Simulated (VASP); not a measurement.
# Fe (P6_3/mmc) in VASP: notebook, part 3 of 3

VASP 6.6.1.

## 5. Electric field gradients, PBE (volume scaled by 0.96)

Contents of INCAR:

```
PREC     = Accurate       # precision mode
ENCUT    = 520            # plane-wave cutoff, eV
EDIFF    = 1E-8           # SCF threshold, eV
ISMEAR   = -1             # smearing method
SIGMA    = 0.08           # smearing width, eV
LREAL    = F              # projectors in reciprocal space
LASPH    = T              # aspherical terms in the spheres
NELM     = 120            # most SCF steps
ALGO     = Normal         # electronic algorithm
ISIF     = 2              # what is computed and relaxed
LWAVE    = F              # write WAVECAR
LCHARG   = F              # write CHGCAR
GGA      = PE             # functional
LEFG     = T            
NBANDS   = 23             # bands
GGA_COMPAT= F
```

Contents of KPOINTS:

```
regular mesh
0
Gamma
  17 17 10
```

Contents of POSCAR:

```
Fe
1.0
    2.4012595311      0.0000000000      0.0000000000
   -1.2006297656      2.0795517550      0.0000000000
    0.0000000000      0.0000000000      3.7900100715
Fe
2
Direct
    0.3333333333      0.6666666667      0.2500000000
    0.6666666667      0.3333333333      0.7500000000
```

Potentials or basis: VASP PAW PBE potentials, release 64 (Fe_sv).

Run with:

```
> cat potpaw_PBE.64/Fe_sv/POTCAR > POTCAR
> mpirun -np 1 vasp_std > vasp.out
```

OUTCAR:

```text
PREC = Accurate
   ENCUT = 520
   EDIFF = 1E-8
   ISMEAR = -1
   LREAL = F
   LASPH = T
   NELM = 120
   ISIF = 2
   GGA = PE

 ion  position               nearest neighbor table
   1  0.333  0.667  0.250-   2 2.35   2 2.35   2 2.35   2 2.35   2 2.35   2 2.35
   2  0.667  0.333  0.750-   1 2.35   1 2.35   1 2.35   1 2.35   1 2.35   1 2.35

  LATTYP: Found a hexagonal cell.
 ALAT       =     2.4012595311
 C/A-ratio  =     1.5783425417

  Lattice vectors:

 A1 = (   2.4012595311,   0.0000000000,   0.0000000000)
 A2 = (  -1.2006297656,   2.0795517550,   0.0000000000)
 A3 = (   0.0000000000,   0.0000000000,   3.7900100715)

Analysis of symmetry for initial positions (statically):
=====================================================================
 Subroutine PRICEL returns:
 Original cell was already a primitive cell.

 Routine SETGRP: Setting up the symmetry group for a
 hexagonal supercell.

 Subroutine GETGRP returns: Found 24 space group operations
 (whereof 12 operations were pure point group operations)
 out of a pool of 24 trial point group operations.

The static configuration has the point symmetry D_3d.
 The point group associated with its full space group is D_6h.

Analysis of symmetry for dynamics (positions and initial velocities):
=====================================================================
 Subroutine PRICEL returns:
 Original cell was already a primitive cell.

 Routine SETGRP: Setting up the symmetry group for a
 hexagonal supercell.

 Subroutine GETGRP returns: Found 24 space group operations
 (whereof 12 operations were pure point group operations)
 out of a pool of 24 trial point group operations.

The dynamic configuration has the point symmetry D_3d.
 The point group associated with its full space group is D_6h.

 Subroutine INISYM returns: Found 24 space group operations
 (whereof 12 operations are pure point group operations),
 and found     1 'primitive' translations

----------------------------------------------------------------------------------------

                                     Primitive cell

  volume of cell :      18.9256

  direct lattice vectors                    reciprocal lattice vectors
     2.401259531  0.000000000  0.000000000     0.416448113  0.240436430  0.000000000
    -1.200629766  2.079551755  0.000000000     0.000000000  0.480872860  0.000000000
     0.000000000  0.000000000  3.790010071     0.000000000  0.000000000  0.263851542

  length of vectors
     2.401259531  2.401259531  3.790010071     0.480872860  0.480872860  0.263851542

  position of ions in fractional coordinates (direct lattice)
     0.333333333  0.666666667  0.250000000
     0.666666667  0.333333333  0.750000000

  ion indices of the primitive-cell ions
   primitive index   ion index
                 1           1
                 2           2

----------------------------------------------------------------------------------------
[... 74 lines left out ...]
   IBRION =     -1    ionic relax: 0-MD 1-quasi-New 2-CG
   NFREE  =      0    steps in history (QN), initial steepest desc. (CG)
   ISIF   =      2    stress and relaxation
   ISYM   =      2    0-nonsym 1-usesym 2-fastsym
   POTIM  = 0.5000    time-step for ionic-motion
   TEBEG  =    0.0;   TEEND  =   0.0 temperature during run
   PSTRESS=    0.0 pullay stress
   NELECT =      32.0000    total number of electrons
   NUPDOWN=      -1.0000    fix difference up-down
   EMIN   =  10.00;   EMAX   =-10.00  energy-range for DOS
   EFERMI =   0.00;   METHOD = LEGACY
   ISMEAR =    -1;   SIGMA  =   0.08  broadening in eV -4-tet -1-fermi 0-gaus
   EFERMI_NEDOS =   21; number of points for ismear=-14 and -15
   IALGO  =     38    algorithm
   IMIX   =      4    mixing-type and parameters
     AMIX     =   0.40;   BMIX     =  1.00
     AMIX_MAG =   1.60;   BMIX_MAG =  1.00
  volume/ion in A,a.u.               =       9.46        63.86
  Fermi-wavevector in a.u.,A,eV,Ry     =   1.950331  3.685592 51.753742  3.803793
  Thomas-Fermi vector in A             =   2.977886
   LORBIT       =      0    0 simple, 1 ext, 2 COOP (PROOUT), +10 PAW based schemes
   GGA     = PE    functional components
   LHFCALC =     F    Hartree Fock is set to
   AEXX    =    0.0000 exact exchange contribution
   IVDW    =     0    specifies the selected vdW correction
   LEPSILON=     F    determine dielectric tensor
   LRPA    =     F    only Hartree local field effects (RPA)
 non-spin polarized calculation
  energy-cutoff  :      520.00
  volume of cell :       18.93
 maximum number of plane-waves:       537
 NGX is ok and might be reduce to    18
   NGX =  9   NGY =  9   NGZ = 15

 number of electron      32.0000028 magnetization

 Free energy of the ion-electron system (eV)
  ---------------------------------------------------
  ext. energy  EPLUGINS =         0.00000000
  ---------------------------------------------------
  free energy    TOTEN  =       -16.47472962 eV

  energy without entropy =      -16.42489522  energy(sigma->0) =      -16.44981242

 E-fermi :  15.3340     XC(G=0): -14.9268

 val. band max:       15.3329817627   @ k =   0.2941   0.0000   0.2000
 cond. band min:      15.3351814462   @ k =   0.2941   0.0000   0.0000
 fundamental gap:      0.0021996835
 Fermi energy:        15.3340292265

 k-point     1 :       0.0000    0.0000    0.0000
  band No.  band energies     occupation
      1     -72.0578      2.00000
      2     -71.8739      2.00000
      3     -38.4686      2.00000
      4     -37.7733      2.00000
      5     -37.7733      2.00000
      6     -37.6496      2.00000
[... 613 lines left out ...]
     22      29.4056      0.00000
     23      30.2683      0.00000

 [... further k-points ...]

------------------------ aborting loop because EDIFF is reached ----------------------------------------

  FORCE on cell =-STRESS in cart. coord.  units (eV):
  Direction    XX          YY          ZZ          XY          YZ          ZX
  --------------------------------------------------------------------------------------
  -------------------------------------------------------------------------------------
  Total        2.4807202      2.4807202      2.7251328     -0.0000000      0.0000000     -0.0000000
  in kB      210.0096099    210.0096099    230.7007765     -0.0000000      0.0000000     -0.0000000
  external PRESSURE =     216.9066654 kB  Pullay stress =       0.0000000 kB

 VOLUME and BASIS-vectors are now :
 -----------------------------------------------------------------------------
  energy-cutoff  :      520.00
  volume of cell :       18.93
      direct lattice vectors                 reciprocal lattice vectors
     2.401259531  0.000000000  0.000000000     0.416448113  0.240436430  0.000000000
    -1.200629766  2.079551755  0.000000000     0.000000000  0.480872860  0.000000000
     0.000000000  0.000000000  3.790010071     0.000000000  0.000000000  0.263851542

 POSITION                                       TOTAL-FORCE (eV/Angst)
 -----------------------------------------------------------------------------------
     -0.00000      1.38637      0.94750        -0.000000      0.000000      0.000000
      1.20063      0.69318      2.84251         0.000000     -0.000000      0.000000
 -----------------------------------------------------------------------------------
    total drift:                               -0.000000      0.000000     -0.000000

  FREE ENERGIE OF THE ION-ELECTRON SYSTEM (eV)
  ---------------------------------------------------
  free  energy   TOTEN  =       -16.4747296198 eV

  energy  without entropy=      -16.4248952247  energy(sigma->0) =      -16.44981242

 Electric field gradients (V/A^2)
---------------------------------------------------------------------
 ion       V_xx      V_yy      V_zz      V_xy      V_xz      V_yz
---------------------------------------------------------------------
   1       2.779     2.768    -5.547    -0.010     0.000    -0.000
   2       2.779     2.768    -5.547    -0.010    -0.000     0.000
---------------------------------------------------------------------

 Electric field gradients after diagonalization (V/A^2)
 (convention: |V_zz| > |V_xx| > |V_yy|)
----------------------------------------------------------------------
 ion       V_xx      V_yy      V_zz     asymmetry (V_yy - V_xx)/ V_zz
----------------------------------------------------------------------
   1       2.785     2.762    -5.547       0.004
   2       2.785     2.762    -5.547       0.004
----------------------------------------------------------------------

           NMR quadrupolar parameters

 Cq : quadrupolar parameter    Cq=e*Q*V_zz/h
 eta: asymmetry parameters     (V_yy - V_xx)/ V_zz
 Q  : nuclear electric quadrupole moment in mb (millibarn)
----------------------------------------------------------------------
 ion       Cq(MHz)       eta       Q (mb)
----------------------------------------------------------------------
   1      -0.013       0.004       1.000
   2      -0.013       0.004       1.000
----------------------------------------------------------------------
```

Wall time 49 s (1 thread of AMD EPYC 9R14 (Zen 4), shared host); peak memory 0.15 GiB.

Results:

| Item | Value |
| --- | --- |
| Free energy | -16.4747 eV |
| Pressure | 21.7 GPa |
| Band gap on the k mesh | zero (band 16 reaches 16.28 eV, above the bottom of band 17 at 14.23 eV) |

Stress tensor (GPa, compression positive):
```
21.00  0.00  0.00
 0.00 21.00  0.00
 0.00  0.00 23.07
```

Levels at points of the mesh, in eV from the Fermi level:
| k point | band 12 | band 13 | band 14 | band 15 | band 16 | band 17 | band 18 | band 19 | band 20 | band 21 |
| --- | --- | --- | --- | --- | --- | --- | --- | --- | --- | --- |
| (0.00, 0.00, 0.00) | -1.86 | -1.70 | -1.33 | -1.33 | -0.95 | -0.95 | 0.48 | 0.80 | 0.80 | 9.56 |
| (0.00, 0.00, 0.50) | -2.31 | -1.99 | -1.99 | -1.99 | -1.99 | 0.37 | 0.37 | 0.37 | 0.37 | 17.93 |

Electric field gradients, principal values (V/Å²):
| atom | least | middle | greatest (by size) |
| --- | --- | --- | --- |
| 1 Fe | 2.762 | 2.785 | -5.547 |
| 2 Fe | 2.762 | 2.785 | -5.547 |

Caveat: without QUAD_EFG the Cq values of the log hold for a quadrupole moment of 1 mb, not for the nuclei; the run has no spin polarisation. Spin polarisation is off, so any magnetic state and its effect on volume and gap are missing.

## 6. Electric field gradients, PBE (volume scaled by 0.94)

Contents of INCAR:

```
SYSTEM = Fe
ALGO     = Normal         ! electronic algorithm
EDIFF    = 1E-8           ! SCF threshold, eV
ENCUT    = 520            ! plane-wave cutoff, eV
GGA      = PE             ! functional
GGA_COMPAT= .FALSE.      
ISIF     = 2              ! what is computed and relaxed
ISMEAR   = -1             ! smearing method
LASPH    = .TRUE.         ! aspherical terms in the spheres
LCHARG   = .FALSE.        ! write CHGCAR
LEFG     = .TRUE.       
LREAL    = .FALSE.        ! projectors in reciprocal space
LWAVE    = .FALSE.        ! write WAVECAR
NBANDS   = 23             ! bands
NELM     = 120            ! most SCF steps
PREC     = Accurate       ! precision mode
SIGMA    = 0.08           ! smearing width, eV
```

Contents of KPOINTS:

```
k-points
0
G
  17 17 10
  0 0 0
```

Contents of POSCAR:

```
Fe
1.0
    2.3844669570      0.0000000000      0.0000000000
   -1.1922334785      2.0650089592      0.0000000000
    0.0000000000      0.0000000000      3.7635056374
Fe
2
Direct
    0.3333333333      0.6666666667      0.2500000000
    0.6666666667      0.3333333333      0.7500000000
```

Potentials or basis: VASP PAW PBE potentials, release 64 (Fe_sv).

Run with:

```
> cat potpaw_PBE.64/Fe_sv/POTCAR > POTCAR
> mpirun -np 1 vasp_std > vasp.out
```

OUTCAR:

```text
SYSTEM = Fe
   EDIFF = 1E-8
   ENCUT = 520
   GGA = PE
   ISIF = 2
   ISMEAR = -1
   LASPH = .TRUE.
   LREAL = .FALSE.
   NELM = 120
   PREC = Accurate

 ion  position               nearest neighbor table
   1  0.333  0.667  0.250-   2 2.33   2 2.33   2 2.33   2 2.33   2 2.33   2 2.33
   2  0.667  0.333  0.750-   1 2.33   1 2.33   1 2.33   1 2.33   1 2.33   1 2.33

  LATTYP: Found a hexagonal cell.
 ALAT       =     2.3844669570
 C/A-ratio  =     1.5783425417

  Lattice vectors:

 A1 = (   2.3844669570,   0.0000000000,   0.0000000000)
 A2 = (  -1.1922334785,   2.0650089592,   0.0000000000)
[... 839 lines left out ...]
  free  energy   TOTEN  =       -16.4012328051 eV

  energy  without entropy=      -16.3528073367  energy(sigma->0) =      -16.37702007

 Electric field gradients (V/A^2)
---------------------------------------------------------------------
 ion       V_xx      V_yy      V_zz      V_xy      V_xz      V_yz
---------------------------------------------------------------------
   1       2.857     2.848    -5.705    -0.007     0.000    -0.000
   2       2.857     2.848    -5.705    -0.007    -0.000     0.000
---------------------------------------------------------------------

 Electric field gradients after diagonalization (V/A^2)
 (convention: |V_zz| > |V_xx| > |V_yy|)
----------------------------------------------------------------------
 ion       V_xx      V_yy      V_zz     asymmetry (V_yy - V_xx)/ V_zz
----------------------------------------------------------------------
   1       2.861     2.844    -5.705       0.003
   2       2.861     2.844    -5.705       0.003
----------------------------------------------------------------------

           NMR quadrupolar parameters

 Cq : quadrupolar parameter    Cq=e*Q*V_zz/h
 eta: asymmetry parameters     (V_yy - V_xx)/ V_zz
 Q  : nuclear electric quadrupole moment in mb (millibarn)
----------------------------------------------------------------------
 ion       Cq(MHz)       eta       Q (mb)
----------------------------------------------------------------------
   1      -0.014       0.003       1.000
   2      -0.014       0.003       1.000
----------------------------------------------------------------------
```

OSZICAR:

```text
N       E                     dE             d eps       ncg     rms          rms(c)
DAV:   1     0.648716403077E+03    0.64872E+03   -0.19809E+04  9267   0.247E+03
DAV:   2     0.222493778837E+02   -0.62647E+03   -0.60652E+03  9122   0.810E+02
DAV:   3    -0.183519532970E+02   -0.40601E+02   -0.39539E+02 10306   0.256E+02
DAV:   4    -0.193783907840E+02   -0.10264E+01   -0.10255E+01 10920   0.515E+01
DAV:   5    -0.194160470465E+02   -0.37656E-01   -0.37656E-01 10508   0.946E+00    0.195E+01
DAV:   6    -0.166984505165E+02    0.27176E+01   -0.15688E+01  9579   0.799E+01    0.547E+00
DAV:   7    -0.164292228465E+02    0.26923E+00   -0.16485E+00 10424   0.281E+01    0.119E+00
DAV:   8    -0.164070113103E+02    0.22212E-01   -0.33681E-02 12123   0.307E+00    0.527E-01
DAV:   9    -0.164012488546E+02    0.57625E-02   -0.10937E-02 10620   0.230E+00    0.103E-01
DAV:  10    -0.164012256874E+02    0.23167E-04   -0.35666E-04 11104   0.341E-01    0.478E-02
DAV:  11    -0.164012332315E+02   -0.75442E-05   -0.26874E-05 11949   0.805E-02    0.125E-02
DAV:  12    -0.164012328768E+02    0.35474E-06   -0.71451E-06 10921   0.517E-02    0.291E-03
DAV:  13    -0.164012328094E+02    0.67356E-07   -0.30593E-07 10945   0.996E-03    0.696E-04
DAV:  14    -0.164012328051E+02    0.42819E-08   -0.11108E-08  7289   0.151E-03
   1 F= -.16401233E+02 E0= -.16377020E+02  d E =-.484255E-01
```

Run time: 65 s. Hardware: 1 thread of Intel Xeon Platinum 8259CL at 2.50GHz (Skylake/Cascade Lake), shared host; peak memory 0.17 GiB.

What came out:

| Quantity | Value |
| --- | --- |
| Free energy | -16.4012 eV |
| Pressure | 30.4 GPa |
| Band gap on the k mesh | zero (band 16 reaches 16.72 eV, above the bottom of band 17 at 14.60 eV) |

Stress tensor (GPa, compression positive):
```
29.62  0.00  0.00
 0.00 29.62  0.00
 0.00  0.00 32.10
```

Electric field gradients, principal values (V/Å²):
```tsv
atom	least	middle	greatest (by size)
1 Fe	2.844	2.861	-5.705
2 Fe	2.844	2.861	-5.705
```

Caveat: without QUAD_EFG the Cq values of the log hold for a quadrupole moment of 1 mb, not for the nuclei; the run has no spin polarisation.

## 7. Summary

| potentials or basis | cell | second run | gap on the mesh (eV) | pressure (GPa) |
| --- | --- | --- | --- | --- |
| VASP PAW PBE potentials, release 64 (Fe) | a = 2.434, b = 2.434, c = 3.880 Å, angles 90.0, 90.0, 120.0°, 2 atoms | - | none | 6.8 |
| VASP PAW PBE potentials, release 64 (Fe) | a = 2.434, b = 2.434, c = 3.919 Å, angles 90.0, 90.0, 120.0°, 2 atoms | - | none | 3.8 |
| VASP PAW PBE potentials, release 64 (Fe_sv) | a = 2.401, b = 2.401, c = 3.790 Å, angles 90.0, 90.0, 120.0°, 2 atoms | valence_matched | none | 21.7 |
| VASP PAW PBE potentials, release 64 (Fe_sv) | a = 2.384, b = 2.384, c = 3.764 Å, angles 90.0, 90.0, 120.0°, 2 atoms | valence_matched | none | 30.4 |

Alike in all rows: task electric field gradients; level PBE; no spin polarisation; k mesh 17 × 17 × 10; cutoff (eV) 520; smearing fermi-dirac 0.08 eV.

Caveats: the run has no spin polarisation.

Total energies depend on the potentials used, so only differences within one code and one set of settings carry meaning.
